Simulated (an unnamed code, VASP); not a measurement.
**One calculation of MoS2, two programs**

```xyz
3
Lattice="1.5965 0.9218 6.0772 -1.5965 0.9218 6.0772 0.0000 -1.8435 6.0772" Properties=species:S:1:pos:R:3 pbc="T T T"
Mo    0.0000    0.0000    0.0000
S     0.0000    0.0000    4.5110
S     0.0000    0.0000   13.7207
```

Alike in both runs: task single point; functional HSE06; k mesh 4 × 4 × 4; occupations fermi-dirac, width 0.02 eV; no spin polarisation.

|  | VASP | unnamed code |
| --- | --- | --- |
| version | VASP 6.6.1 | unnamed code |
| potentials or method | VASP PAW PBE potentials, release 64 (Mo_sv, S) | plane waves, PAW |
| plane-wave cutoff (eV) | 520 | 420 |
| valence electrons in the cell | 26 | 26 |

```tsv
	VASP	unnamed code	unnamed code less VASP
pressure (GPa)	-1.4	-1.2	+0.24
traceless stress, the component that is largest in VASP (GPa)	-2.69	-2.62	+0.063
rms of the force components (eV/Å)	0.361	0.348	-0.0124
```

Atom by atom the forces differ by 0.012 eV/Å (rms over components). With one functional, cell and mesh, what is left measures potentials, basis and numerics. The unnamed code's warnings: filled band counts differ across k points, stress exchange threshold loose, stress scf threshold loose.

The k mesh is coarse, so the values compare programs but aren't converged.

How long it took:

- unnamed code: 23 s of wall time on 4 threads (processor not recorded), started by `dft run input.yaml --threads 4 --pin off --max-ram 3686MiB --backend cpu --events-out ev --progress --plain --runs-dir out`.

Each time is that of a single run on a host shared with other jobs, which can slow it. A run may also have computed things that aren't shown. The unnamed code was a development build.
